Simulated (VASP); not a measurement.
# Co (P-3m1) in VASP: further runs

The runs below take Co through single point, with PBEsol, PBE.

All numbers are computed with VASP 6.6.1; they aren't measurements. Logs are shortened: lines on timing, memory, paths and dates and some standing lists are left out, and cuts for length are marked.

### 1 The cell of the first run

The structure is trigonal, space group P-3m1 (No. 164). The conventional cell has a = 2.487 Å, b = 2.487 Å, c = 4.063 Å, α = 90.00°, β = 90.00°, γ = 120.00°. Co (site symmetry 3m) has 12 Co at 2.42 to 2.55 Å within 3.2 Å.

### 2 Single point, PBEsol, non-collinear spin, typed start

Input file INCAR:

```
ALGO     = Normal         # electronic algorithm
EDIFF    = 1E-6           # SCF threshold, eV
ENCUT    = 690            # plane-wave cutoff, eV
GGA      = PS             # functional
GGA_COMPAT= F            
ISIF     = 2              # what is computed and relaxed
ISMEAR   = -1             # smearing method
LASPH    = T              # aspherical terms in the spheres
LCHARG   = F              # write CHGCAR
LMAXMIX  = 4              # l up to which the mixer works
LNONCOLLINEAR= T              # non-collinear magnetism
LORBIT   = 11             # projections on sites
LREAL    = F              # projectors in reciprocal space
LWAVE    = F              # write WAVECAR
MAGMOM   = 0.641 0.024 0.225 2.11 -0.426 0.499 # initial moments
NBANDS   = 46             # bands
NELM     = 200            # most SCF steps
PREC     = Accurate       # precision mode
SIGMA    = 0.05           # smearing width, eV
```

Input file KPOINTS:

```
k-points
0
Gamma
  9 9 5
```

Input file POSCAR:

```
Co
1.0
    2.4873648738      0.0000000000      0.0000000000
   -1.2436824369      2.1541211692      0.0000000000
    0.0000000000      0.0000000000      4.0632895034
Co
2
Direct
    0.3333333333      0.6666666667      0.7401390000
    0.6666666667      0.3333333333      0.2598610000
```

Potentials or basis: VASP PAW PBE potentials, release 64 (Co_sv).

Launch:

```bash
cat potpaw_PBE.64/Co_sv/POTCAR > POTCAR
mpirun -np 1 vasp_ncl > vasp.out
```

OUTCAR:

```text
EDIFF = 1E-6
   ENCUT = 690
   GGA = PS
   ISIF = 2
   ISMEAR = -1
   LASPH = T
   LNONCOLLINEAR = T
   LORBIT = 11
   LREAL = F
   NELM = 200
   PREC = Accurate

 ion  position               nearest neighbor table
   1  0.333  0.667  0.740-   2 2.42   2 2.42   2 2.42
   2  0.667  0.333  0.260-   1 2.42   1 2.42   1 2.42

  LATTYP: Found a hexagonal cell.
 ALAT       =     2.4873648738
 C/A-ratio  =     1.6335719565

  Lattice vectors:

 A1 = (   2.4873648738,   0.0000000000,   0.0000000000)
 A2 = (  -1.2436824369,   2.1541211692,   0.0000000000)
 A3 = (   0.0000000000,   0.0000000000,   4.0632895034)

Analysis of symmetry for initial positions (statically):
=====================================================================
 Subroutine PRICEL returns:
 Original cell was already a primitive cell.

 Routine SETGRP: Setting up the symmetry group for a
 hexagonal supercell.

 Subroutine GETGRP returns: Found 12 space group operations
 (whereof 12 operations were pure point group operations)
 out of a pool of 24 trial point group operations.

The static configuration has the point symmetry D_3d.

Analysis of symmetry for dynamics (positions and initial velocities):
=====================================================================
 Subroutine PRICEL returns:
 Original cell was already a primitive cell.

 Routine SETGRP: Setting up the symmetry group for a
 hexagonal supercell.

 Subroutine GETGRP returns: Found 12 space group operations
 (whereof 12 operations were pure point group operations)
 out of a pool of 24 trial point group operations.

The dynamic configuration has the point symmetry D_3d.

Analysis of structural, dynamic, and magnetic symmetry:
=====================================================================
 Subroutine PRICEL returns:
 Original cell was already a primitive cell.

 Routine SETGRP: Setting up the symmetry group for a
 hexagonal supercell.

 Subroutine GETGRP returns: Found  1 space group operations
 (whereof  1 operations were pure point group operations)
 out of a pool of 24 trial point group operations.

The overall configuration has the point symmetry C_1 .

 Subroutine INISYM returns: Found  1 space group operations
 (whereof  1 operations are pure point group operations),
 and found     1 'primitive' translations

----------------------------------------------------------------------------------------

                                     Primitive cell

  volume of cell :      21.7715

  direct lattice vectors                    reciprocal lattice vectors
     2.487364874  0.000000000  0.000000000     0.402031889  0.232113220  0.000000000
    -1.243682437  2.154121169  0.000000000     0.000000000  0.464226439  0.000000000
     0.000000000  0.000000000  4.063289503     0.000000000  0.000000000  0.246106018

  length of vectors
     2.487364874  2.487364874  4.063289503     0.464226439  0.464226439  0.246106018

  position of ions in fractional coordinates (direct lattice)
     0.333333333  0.666666667  0.740139000
     0.666666667  0.333333333  0.259861000

  ion indices of the primitive-cell ions
   primitive index   ion index
                 1           1
                 2           2

----------------------------------------------------------------------------------------

 KPOINTS: k-points

Automatic generation of k-mesh.
 Grid dimensions read from file:
 generate k-points for:    9    9    5

 Generating k-lattice:

  Cartesian coordinates                     Fractional coordinates (reciprocal lattice)
     0.044670210  0.025790358  0.000000000     0.111111111  0.000000000  0.000000000
     0.000000000  0.051580715  0.000000000     0.000000000  0.111111111  0.000000000
     0.000000000  0.000000000  0.049221204     0.000000000  0.000000000  0.200000000

  Length of vectors
     0.051580715  0.051580715  0.049221204

  Shift w.r.t. Gamma in fractional coordinates (k-lattice)
     0.000000000  0.000000000  0.000000000

 Subroutine IBZKPT returns following result:
 ===========================================

 Found    405 irreducible k-points:

 Following reciprocal coordinates:
            Coordinates               Weight
  0.000000  0.000000  0.000000      1.000000
  0.111111 -0.000000  0.000000      1.000000
 -0.111111  0.000000  0.000000      1.000000
  0.000000  0.111111  0.000000      1.000000
  0.000000 -0.111111  0.000000      1.000000
 -0.111111  0.111111  0.000000      1.000000
[... 16 lines left out ...]
  0.000000 -0.444444  0.000000      1.000000
 -0.444444  0.444444  0.000000      1.000000
 [... further k-points ...]
   k-points           NKPTS =    405   k-points in BZ     NKDIM =    405   number of bands    NBANDS=     46
   number of dos      NEDOS =    301   number of ions     NIONS =      2
   total plane-waves  NPLWV =  20736
   dimension x,y,z NGX =    24 NGY =   24 NGZ =   36
   dimension x,y,z NGXF=    48 NGYF=   48 NGZF=   72
   ions per type =               2
   NGX,Y,Z   is equivalent  to a cutoff of  16.04, 16.04, 14.73 a.u.
   NGXF,Y,Z  is equivalent  to a cutoff of  32.08, 32.08, 29.46 a.u.
 SYSTEM =  unknown system
   PREC   = accura    normal or accurate (medium, high low for compatibility)
   ISTART =      0    job   : 0-new  1-cont  2-samecut
   ICHARG =      2    charge: 1-file 2-atom 10-const
   ISPIN  =      1    spin polarized calculation?
   LNONCOLLINEAR =      T non collinear calculations
   LSORBIT =      F    spin-orbit coupling
   LASPH  =      T    aspherical Exc in radial PAW
   ENCUT  =  690.0 eV  50.71 Ry    7.12 a.u.   5.33  5.33  8.70*2*pi/ulx,y,z
   NELM   =    200;   NELMIN=  2; NELMDL= -5     # of ELM steps
   EDIFF  = 0.1E-05   stopping-criterion for ELM
   LREAL  =      F    real-space projection
   EDIFFG = 0.1E-04   stopping-criterion for IOM
   NSW    =      0    number of steps for IOM
   IBRION =     -1    ionic relax: 0-MD 1-quasi-New 2-CG
   NFREE  =      0    steps in history (QN), initial steepest desc. (CG)
   ISIF   =      2    stress and relaxation
   ISYM   =      2    0-nonsym 1-usesym 2-fastsym
   POTIM  = 0.5000    time-step for ionic-motion
   TEBEG  =    0.0;   TEEND  =   0.0 temperature during run
   PSTRESS=    0.0 pullay stress
   NELECT =      34.0000    total number of electrons
   NUPDOWN=      -1.0000    fix difference up-down
   EMIN   =  10.00;   EMAX   =-10.00  energy-range for DOS
   EFERMI =   0.00;   METHOD = LEGACY
   ISMEAR =    -1;   SIGMA  =   0.05  broadening in eV -4-tet -1-fermi 0-gaus
   EFERMI_NEDOS =   21; number of points for ismear=-14 and -15
   IALGO  =     38    algorithm
   IMIX   =      4    mixing-type and parameters
     AMIX     =   0.40;   BMIX     =  1.00
     AMIX_MAG =   1.60;   BMIX_MAG =  1.00
  volume/ion in A,a.u.               =      10.89        73.46
  Fermi-wavevector in a.u.,A,eV,Ry     =   1.899351  3.589254 49.083508  3.607536
  Thomas-Fermi vector in A             =   2.938709
   LORBIT       =     11    0 simple, 1 ext, 2 COOP (PROOUT), +10 PAW based schemes
   GGA     = PS    functional components
   LHFCALC =     F    Hartree Fock is set to
   AEXX    =    0.0000 exact exchange contribution
   IVDW    =     0    specifies the selected vdW correction
   LEPSILON=     F    determine dielectric tensor
   LRPA    =     F    only Hartree local field effects (RPA)
  energy-cutoff  :      690.00
  volume of cell :       21.77
 maximum number of plane-waves:      1834
 NGX is ok and might be reduce to    24

 number of electron      34.0000002 magnetization       2.9614621     -0.4149516      0.7879623

 Free energy of the ion-electron system (eV)
  ---------------------------------------------------
  ext. energy  EPLUGINS =         0.00000000
  ---------------------------------------------------
  free energy    TOTEN  =       -15.58364727 eV

  energy without entropy =      -15.56741734  energy(sigma->0) =      -15.57553231

 E-fermi :  11.8256     XC(G=0): -14.0721

 val. band max:       11.8232788170   @ k =   0.1111   0.1111  -0.2000
 cond. band min:      11.8346571071   @ k =  -0.2222   0.2222   0.2000
 fundamental gap:      0.0113782901
 Fermi energy:        11.8255541425

 k-point     1 :       0.0000    0.0000    0.0000
  band No.  band energies     occupation
      1     -83.9464      1.00000
      2     -83.8889      1.00000
      3     -81.9783      1.00000
      4     -81.9168      1.00000
      5     -47.4777      1.00000
      6     -47.1877      1.00000
[... 38 lines left out ...]
     45      36.2319      0.00000
     46      36.2327      0.00000

 k-point     2 :       0.1111   -0.0000    0.0000
  band No.  band energies     occupation
      1     -83.9406      1.00000
      2     -83.8862      1.00000
      3     -81.9721      1.00000
      4     -81.9139      1.00000
      5     -47.4652      1.00000
      6     -47.2169      1.00000
[... 1070 lines left out ...]
 k-point    24 :      -0.4444    0.4444    0.0000
  band No.  band energies     occupation
      1     -83.8931      1.00000
      2     -83.8720      1.00000
      3     -81.9212      1.00000
      4     -81.8987      1.00000
      5     -47.4282      1.00000
      6     -47.3880      1.00000
[... 38 lines left out ...]
     45      25.1014      0.00000
     46      25.6194      0.00000

 [... further k-points ...]

------------------------ aborting loop because EDIFF is reached ----------------------------------------

  FORCE on cell =-STRESS in cart. coord.  units (eV):
  Direction    XX          YY          ZZ          XY          YZ          ZX
  --------------------------------------------------------------------------------------
  -------------------------------------------------------------------------------------
  Total       -1.5831004     -1.5830418     -1.6604651     -0.0000439      0.0000713     -0.0001140
  in kB     -116.5015352   -116.4972214   -122.1948604     -0.0032270      0.0052486     -0.0083911
  external PRESSURE =    -118.3978724 kB  Pullay stress =       0.0000000 kB

 VOLUME and BASIS-vectors are now :
 -----------------------------------------------------------------------------
  energy-cutoff  :      690.00
  volume of cell :       21.77
      direct lattice vectors                 reciprocal lattice vectors
     2.487364874  0.000000000  0.000000000     0.402031889  0.232113220  0.000000000
    -1.243682437  2.154121169  0.000000000     0.000000000  0.464226439  0.000000000
     0.000000000  0.000000000  4.063289503     0.000000000  0.000000000  0.246106018

 POSITION                                       TOTAL-FORCE (eV/Angst)
 -----------------------------------------------------------------------------------
     -0.00000      1.43608      3.00740        -0.000212      0.000083      0.446509
      1.24368      0.71804      1.05589         0.000212     -0.000083     -0.446509
 -----------------------------------------------------------------------------------
    total drift:                                0.000444     -0.000164      0.002761

  FREE ENERGIE OF THE ION-ELECTRON SYSTEM (eV)
  ---------------------------------------------------
  free  energy   TOTEN  =       -15.5836472696 eV

  energy  without entropy=      -15.5674173404  energy(sigma->0) =      -15.57553231

 total charge

# of ion       s       p       d       tot
------------------------------------------
    1        2.246   6.119   6.691  15.056
    2        2.246   6.119   6.691  15.056
--------------------------------------------------
tot          4.492  12.238  13.382  30.112

 magnetization (x)

# of ion       s       p       d       tot
------------------------------------------
    1       -0.006  -0.015   1.567   1.546
    2       -0.005  -0.015   1.567   1.547
--------------------------------------------------
tot         -0.011  -0.030   3.134   3.093

 magnetization (y)

# of ion       s       p       d       tot
------------------------------------------
    1        0.001   0.002  -0.220  -0.217
    2        0.001   0.002  -0.220  -0.217
--------------------------------------------------
tot          0.002   0.004  -0.439  -0.433

 magnetization (z)

# of ion       s       p       d       tot
------------------------------------------
    1       -0.001  -0.004   0.417   0.411
    2       -0.001  -0.004   0.417   0.412
--------------------------------------------------
tot         -0.003  -0.008   0.834   0.823
```

It took 61 min on 1 thread of Intel Xeon Platinum 8488C (Sapphire Rapids), shared host; peak memory 0.85 GiB.

Results:

```
Free energy                                           : -15.5836 eV
Pressure                                              : -11.8 GPa
Largest force                                         : 0.447 eV/Å
Band gap on the k mesh                                : zero (bands 34 and 35 overlap by 2.06 eV)
Net moment                                            : 3.09 μB per cell
Valence electrons inside the program's atomic spheres : Co 15.06
```

Forces in eV/Å, atoms in the order of the input:
```
Co   0.000  0.000  0.447
Co   0.000  0.000 -0.447
```

Moments on the atoms (μB; x, y, z):
```
Co   1.55 -0.22  0.41
Co   1.55 -0.22  0.41
```

Caveat: the cell stands under tension; the PAW data sets were made with another functional, which shifts forces and pressure a little.

### 3 Single point, PBE, collinear spin, ferromagnetic start

Input file INCAR:

```
ALGO     = Normal         # electronic algorithm
EDIFF    = 1E-6           # SCF threshold, eV
ENCUT    = 690            # plane-wave cutoff, eV
GGA      = PE             # functional
GGA_COMPAT= F            
ISIF     = 2              # what is computed and relaxed
ISMEAR   = -1             # smearing method
ISPIN    = 2              # spin polarisation
LASPH    = T              # aspherical terms in the spheres
LCHARG   = F              # write CHGCAR
LMAXMIX  = 4              # l up to which the mixer works
LORBIT   = 11             # projections on sites
LREAL    = F              # projectors in reciprocal space
LWAVE    = F              # write WAVECAR
MAGMOM   = 2 2            # initial moments
NBANDS   = 28             # bands
NELM     = 200            # most SCF steps
NUPDOWN  = 4.0            # fixed moment
PREC     = Accurate       # precision mode
SIGMA    = 0.05           # smearing width, eV
```

Input file KPOINTS:

```
k-points
0
Gamma
  10 10 6
```

POSCAR is that of step 2.

Potentials or basis: VASP PAW PBE potentials, release 64 (Co_sv).

Launch:

```bash
cat potpaw_PBE.64/Co_sv/POTCAR > POTCAR
mpirun -np 1 vasp_std > vasp.out
```

It took 2.3 min on 1 thread of AMD EPYC 7R13 (Zen 3), shared host; peak memory 0.19 GiB.

Results (log left out):

| Quantity | Value |
| --- | --- |
| Free energy | -13.9732 eV |
| Pressure | 7.0 GPa |
| Largest force | 0.536 eV/Å |
| Net moment | 4.00 μB per cell |
| Site moments | Co +2.00 μB |
| Valence electrons inside the program's atomic spheres | Co 15.04 |

Forces in eV/Å, atoms in the order of the input:
```
Co   0.000  0.000  0.536
Co   0.000  0.000 -0.536
```

Stress tensor (GPa, compression positive):
```
7.09 0.00 0.00
0.00 7.09 0.00
0.00 0.00 6.86
```

Caveat: the cell stands under pressure; the total moment is fixed, so each spin has its own Fermi level and the state may be an excited one.
